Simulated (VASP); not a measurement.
# CuAu (P4/mmm) in VASP: further runs

Runs on CuAu. Level: LDA. Tasks: single point.

All numbers are computed with VASP 6.6.1; they aren't measurements. Logs are shortened: lines on timing, memory, paths and dates and some standing lists are left out, and cuts for length are marked.

**1. The cell of the first run**

Symmetry: P4/mmm, No. 123, tetragonal system. The conventional cell has a = 2.940 Å, b = 2.940 Å, c = 3.486 Å, α = 90.00°, β = 90.00°, γ = 90.00°. Within 3.6 Å of Cu (site symmetry 4/mmm) lie 8 Au at 2.71 Å and 6 Cu at 2.94 to 3.49 Å. Within 3.6 Å of Au (site symmetry 4/mmm) lie 8 Cu at 2.71 Å and 6 Au at 2.94 to 3.49 Å.

**2. Single point, LDA (strain +0.050 along x and y, -0.050 along z)**

The input, INCAR:

```
PREC = Accurate
ENCUT = 520
EDIFF = 1E-6
ISMEAR = 0
SIGMA = 0.15
LREAL = False
LASPH = True
NELM = 100
ALGO = Fast
ISIF = 2
LWAVE = False
LCHARG = False
NBANDS = 18
```

The input, KPOINTS:

```
Automatic mesh
0
Gamma
  18 18 14
```

The input, POSCAR:

```
CuAu
1.0
    2.9400000000      0.0000000000      0.0000000000
    0.0000000000      2.9400000000      0.0000000000
    0.0000000000      0.0000000000      3.4865000000
Cu Au
1 1
Direct
    0.5000000000      0.5000000000      0.5000000000
    0.0000000000      0.0000000000      0.0000000000
```

Potentials or basis: VASP PAW LDA potentials, release 64 (Cu, Au).

Launch:

```
$ cat potpaw_LDA.64/Cu/POTCAR potpaw_LDA.64/Au/POTCAR > POTCAR
$ mpirun -np 1 vasp_std > vasp.out
```

OUTCAR:

```text
PREC = Accurate
   ENCUT = 520
   EDIFF = 1E-6
   ISMEAR = 0
   LREAL = False
   LASPH = True
   NELM = 100
   ISIF = 2

 ion  position               nearest neighbor table
   1  0.500  0.500  0.500-   2 2.71   2 2.71   2 2.71   2 2.71   2 2.71   2 2.71   2 2.71   2 2.71

   2  0.000  0.000  0.000-   1 2.71   1 2.71   1 2.71   1 2.71   1 2.71   1 2.71   1 2.71   1 2.71

  LATTYP: Found a simple tetragonal cell.
 ALAT       =     2.9400000000
 C/A-ratio  =     1.1858843537

  Lattice vectors:

 A1 = (   2.9400000000,   0.0000000000,   0.0000000000)
 A2 = (   0.0000000000,   2.9400000000,   0.0000000000)
 A3 = (   0.0000000000,   0.0000000000,   3.4865000000)

Analysis of symmetry for initial positions (statically):
=====================================================================
 Subroutine PRICEL returns:
 Original cell was already a primitive cell.

 Routine SETGRP: Setting up the symmetry group for a
 simple tetragonal supercell.

 Subroutine GETGRP returns: Found 16 space group operations
 (whereof 16 operations were pure point group operations)
 out of a pool of 16 trial point group operations.

The static configuration has the point symmetry D_4h.

Analysis of symmetry for dynamics (positions and initial velocities):
=====================================================================
 Subroutine PRICEL returns:
 Original cell was already a primitive cell.

 Routine SETGRP: Setting up the symmetry group for a
 simple tetragonal supercell.

 Subroutine GETGRP returns: Found 16 space group operations
 (whereof 16 operations were pure point group operations)
 out of a pool of 16 trial point group operations.

The dynamic configuration has the point symmetry D_4h.

 Subroutine INISYM returns: Found 16 space group operations
 (whereof 16 operations are pure point group operations),
 and found     1 'primitive' translations

----------------------------------------------------------------------------------------

                                     Primitive cell

  volume of cell :      30.1359

  direct lattice vectors                    reciprocal lattice vectors
     2.940000000  0.000000000  0.000000000     0.340136054  0.000000000  0.000000000
     0.000000000  2.940000000  0.000000000     0.000000000  0.340136054  0.000000000
     0.000000000  0.000000000  3.486500000     0.000000000  0.000000000  0.286820594

  length of vectors
     2.940000000  2.940000000  3.486500000     0.340136054  0.340136054  0.286820594

  position of ions in fractional coordinates (direct lattice)
[... 79 lines left out ...]
   EDIFF  = 0.1E-05   stopping-criterion for ELM
   LREAL  =      F    real-space projection
   EDIFFG = 0.1E-04   stopping-criterion for IOM
   NSW    =      0    number of steps for IOM
   IBRION =     -1    ionic relax: 0-MD 1-quasi-New 2-CG
   NFREE  =      0    steps in history (QN), initial steepest desc. (CG)
   ISIF   =      2    stress and relaxation
   ISYM   =      2    0-nonsym 1-usesym 2-fastsym
   POTIM  = 0.5000    time-step for ionic-motion
   TEBEG  =    0.0;   TEEND  =   0.0 temperature during run
   PSTRESS=    0.0 pullay stress
   NELECT =      22.0000    total number of electrons
   NUPDOWN=      -1.0000    fix difference up-down
   EMIN   =  10.00;   EMAX   =-10.00  energy-range for DOS
   EFERMI =   0.00;   METHOD = LEGACY
   ISMEAR =     0;   SIGMA  =   0.15  broadening in eV -4-tet -1-fermi 0-gaus
   EFERMI_NEDOS =   21; number of points for ismear=-14 and -15
   IALGO  =     68    algorithm
   IMIX   =      4    mixing-type and parameters
     AMIX     =   0.40;   BMIX     =  1.00
     AMIX_MAG =   1.60;   BMIX_MAG =  1.00
  volume/ion in A,a.u.               =      15.07       101.68
  Fermi-wavevector in a.u.,A,eV,Ry     =   1.474080  2.785607 29.564246  2.172911
  Thomas-Fermi vector in A             =   2.588895
   LORBIT       =      0    0 simple, 1 ext, 2 COOP (PROOUT), +10 PAW based schemes
   GGA     = CA    functional components
   LHFCALC =     F    Hartree Fock is set to
   AEXX    =    0.0000 exact exchange contribution
   IVDW    =     0    specifies the selected vdW correction
   LEPSILON=     F    determine dielectric tensor
   LRPA    =     F    only Hartree local field effects (RPA)
 non-spin polarized calculation
 RMM-DIIS sequential band-by-band and
 Gauss-broadening in eV      SIGMA  =   0.15
  energy-cutoff  :      520.00
  volume of cell :       30.14
 maximum number of plane-waves:       833
 NGX is ok and might be reduce to    24

 number of electron      22.0000007 magnetization

 Free energy of the ion-electron system (eV)
  ---------------------------------------------------
  ext. energy  EPLUGINS =         0.00000000
  ---------------------------------------------------
  free energy    TOTEN  =        -9.15337132 eV

  energy without entropy =       -9.14571896  energy(sigma->0) =       -9.14954514

 E-fermi :   7.9665     XC(G=0): -12.7765

 val. band max:        7.9577927071   @ k =   0.4444   0.1111   0.5000
 cond. band min:       7.9719268935   @ k =   0.4444   0.0556   0.4286
 fundamental gap:      0.0141341864
 Fermi energy:         7.9664780920

 k-point     1 :       0.0000    0.0000    0.0000
  band No.  band energies     occupation
      1      -1.4496      2.00000
      2       1.8366      2.00000
      3       1.9415      2.00000
      4       3.9780      2.00000
      5       3.9780      2.00000
      6       4.7128      2.00000
[... 481 lines left out ...]
      5       4.1214      2.00000
      6       4.1547      2.00000
[... 10 lines left out ...]
     17      22.9538      0.00000
     18      23.8310      0.00000

 [... further k-points ...]

------------------------ aborting loop because EDIFF is reached ----------------------------------------

  FORCE on cell =-STRESS in cart. coord.  units (eV):
  Direction    XX          YY          ZZ          XY          YZ          ZX
  --------------------------------------------------------------------------------------
  -------------------------------------------------------------------------------------
  Total       -2.6019725     -2.6019725     -2.4159006      0.0000000     -0.0000000     -0.0000000
  in kB     -138.3340079   -138.3340079   -128.4414856      0.0000000     -0.0000000     -0.0000000
  external PRESSURE =    -135.0365004 kB  Pullay stress =       0.0000000 kB

 VOLUME and BASIS-vectors are now :
 -----------------------------------------------------------------------------
  energy-cutoff  :      520.00
  volume of cell :       30.14
      direct lattice vectors                 reciprocal lattice vectors
     2.940000000  0.000000000  0.000000000     0.340136054  0.000000000  0.000000000
     0.000000000  2.940000000  0.000000000     0.000000000  0.340136054  0.000000000
     0.000000000  0.000000000  3.486500000     0.000000000  0.000000000  0.286820594

 POSITION                                       TOTAL-FORCE (eV/Angst)
 -----------------------------------------------------------------------------------
      1.47000      1.47000      1.74325         0.000000      0.000000      0.000000
      0.00000      0.00000      0.00000         0.000000      0.000000      0.000000
 -----------------------------------------------------------------------------------
    total drift:                                0.000000      0.000000     -0.000000

  FREE ENERGIE OF THE ION-ELECTRON SYSTEM (eV)
  ---------------------------------------------------
  free  energy   TOTEN  =        -9.1533713186 eV

  energy  without entropy=       -9.1457189603  energy(sigma->0) =       -9.14954514
```

stdout:

```text
POSCAR found type information on POSCAR CuAu
 POSCAR found :  2 types and       2 ions
 scaLAPACK will be used
 LDA part: xc-table for (Slater(with rela. corr.)+CA(PZ))
 , standard interpolation
 POSCAR, INCAR and KPOINTS ok, starting setup
 FFT: planning ... GRIDC
 FFT: planning ... GRID_SOFT
 FFT: planning ... GRID
 WAVECAR not read
 entering main loop
```

It took 3.1 min on 1 thread of Intel Xeon 8481C, shared host; peak memory 0.34 GiB.

Results:

```
Free energy            : -9.1534 eV
Pressure               : -13.5 GPa
Band gap on the k mesh : zero (bands 11 and 12 overlap by 6.83 eV)
```

Stress tensor (GPa, compression positive):
```
-13.83   0.00   0.00
  0.00 -13.83   0.00
  0.00   0.00 -12.84
```

Levels at points of the mesh, in eV from the Fermi level:
```csv
k point,band 9,band 10,band 11,band 12,band 13,band 14
"(0.00, 0.00, 0.00)",-1.65,-1.48,-1.48,3.63,8.63,8.63
"(0.50, 0.00, 0.00)",-2.44,-2.23,-1.13,-0.69,10.48,10.56
"(0.50, 0.50, 0.00)",-1.31,-1.31,0.23,0.23,4.02,5.96
"(0.00, 0.00, 0.50)",-2.40,-2.40,-2.07,-2.05,13.61,13.73
"(0.50, 0.00, 0.50)",-1.48,-1.43,-0.82,-0.81,2.44,4.45
"(0.50, 0.50, 0.50)",-1.94,-1.75,4.71,5.17,5.44,5.44
```

Caveat: the cell differs from its parent crystal (strain +0.050 along x and y, -0.050 along z); the cell stands under tension; spin-orbit coupling is left out, which moves the levels of the heavy elements.

**3. Single point, LDA (strain +0.000 along x and y, +0.050 along z)**

The input, INCAR:

```
SYSTEM = CuAu
PREC = Accurate
ENCUT = 520
EDIFF = 1E-6
ISMEAR = 0
SIGMA = 0.15
LREAL = .FALSE.
LASPH = .TRUE.
NELM = 80
ALGO = Fast
ISIF = 2
LWAVE = .FALSE.
LCHARG = .FALSE.
GGA = CA
NBANDS = 18
```

The input, KPOINTS:

```
regular mesh
0
G
  18 18 14
  0 0 0
```

The input, POSCAR:

```
CuAu
1.0
    2.8000000000      0.0000000000      0.0000000000
    0.0000000000      2.8000000000      0.0000000000
    0.0000000000      0.0000000000      3.8535000000
Cu Au
1 1
Direct
    0.5000000000      0.5000000000      0.5000000000
    0.0000000000      0.0000000000      0.0000000000
```

Potentials or basis: VASP PAW LDA potentials, release 64 (Cu, Au).

Launch:

```
$ cat potpaw_LDA.64/Cu/POTCAR potpaw_LDA.64/Au/POTCAR > POTCAR
$ mpirun -np 1 vasp_std > vasp.out
```

Run time: 3.5 min. Hardware: 1 thread of Intel Xeon 8481C, shared host; peak memory 0.35 GiB.

Results (log left out):

- Free energy: -9.1469 eV
- Pressure: -13.3 GPa
- Band gap on the k mesh: zero (bands 11 and 12 overlap by 7.23 eV)

Stress tensor (GPa, compression positive):
```
-12.50   0.00   0.00
  0.00 -12.50   0.00
  0.00   0.00 -14.75
```

Levels at points of the mesh, in eV from the Fermi level:
```tsv
k point	band 7	band 8	band 9	band 10	band 11	band 12	band 13	band 14	band 15	band 16
(0.00, 0.00, 0.00)	-2.75	-2.18	-1.67	-1.47	-1.47	1.47	6.81	10.40	10.40	16.86
(0.50, 0.00, 0.00)	-2.99	-2.85	-2.29	-2.10	-0.74	0.04	8.63	8.80	10.22	10.64
(0.50, 0.50, 0.00)	-1.54	-1.49	-1.44	-1.44	1.00	1.00	5.35	6.77	9.56	11.02
(0.00, 0.00, 0.50)	-3.11	-2.56	-2.37	-2.22	-2.22	-1.87	14.57	14.57	14.61	14.81
(0.50, 0.00, 0.50)	-1.74	-1.64	-1.63	-1.60	-0.94	-0.91	2.57	3.99	16.07	16.40
(0.50, 0.50, 0.50)	-3.04	-2.10	-1.54	-1.49	5.35	5.40	5.40	6.22	6.68	6.68
```

Caveat: the cell differs from its parent crystal (strain +0.000 along x and y, +0.050 along z); the cell stands under tension; spin-orbit coupling is left out, which moves the levels of the heavy elements.
